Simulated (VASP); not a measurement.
HfB5C2: single point with PBE

The system is HfB5C2.

```
CELL_PARAMETERS angstrom
7.14603 0.00000 0.00000
0.00000 2.33048 2.45776
0.00000 -2.33048 2.45776
ATOMIC_POSITIONS crystal
Hf 0.00000 0.45200 0.45200
B 0.67281 0.82976 0.82976
B 0.32719 0.82976 0.82976
B 0.10854 0.92242 0.92242
B 0.89146 0.92242 0.92242
B 0.50000 0.56038 0.56038
C 0.50000 0.08591 0.68708
C 0.50000 0.68708 0.08591
```

The cell was generated, and may not be a known phase.

| Property | Result |
| --- | --- |
| Program | VASP 6.6.1 |
| Task | single point |
| Functional | PBE |
| Potentials or basis | VASP PAW PBE potentials, release 64 (Hf_pv, B, C) |
| Cutoff | 600 eV |
| k mesh | 2 × 5 × 5 |
| Occupations | gaussian, width 0.2 eV |
| Spin | no spin polarisation |

```
Pressure               : 0.0 GPa
Largest force          : 0.103 eV/Å
Band gap on the k mesh : zero (an odd number of electrons rules out a gap without spin polarisation)
```

Forces on the atoms (eV/Å):
```
Hf   0.000  0.000  0.014
B    0.102  0.000  0.010
B   -0.102  0.000  0.010
B   -0.013  0.000 -0.009
B    0.013  0.000 -0.009
B    0.000  0.000 -0.038
C    0.000 -0.038  0.010
C    0.000  0.038  0.010
```

Stress tensor (GPa, compression positive):
```
 0.01  0.00  0.00
 0.00 -0.54  0.00
 0.00  0.00  0.43
```

Levels at points of the mesh, in eV from the Fermi level:
```tsv
k point	band 14	band 15	band 16	band 17	band 18	band 19	band 20	band 21
(0.00, 0.00, 0.00)	-1.60	-0.39	-0.31	0.40	1.00	1.83	2.39	2.99
(0.50, 0.00, 0.00)	-1.27	-0.97	0.49	0.55	0.72	1.00	2.95	3.04
```

It took 35 s on 1 thread of Intel(R) Xeon(R) Processor (Emerald Rapids) (shared host), peak memory 0.23 GiB.

Caveat: the k points lie up to 0.44 Å⁻¹ apart, too coarse for converged energies and pressures of a metal; spin-orbit coupling is left out, which moves the levels of the heavy elements; an odd number of electrons without spin polarisation forces a metal; a magnetic or distorted state may lie lower.
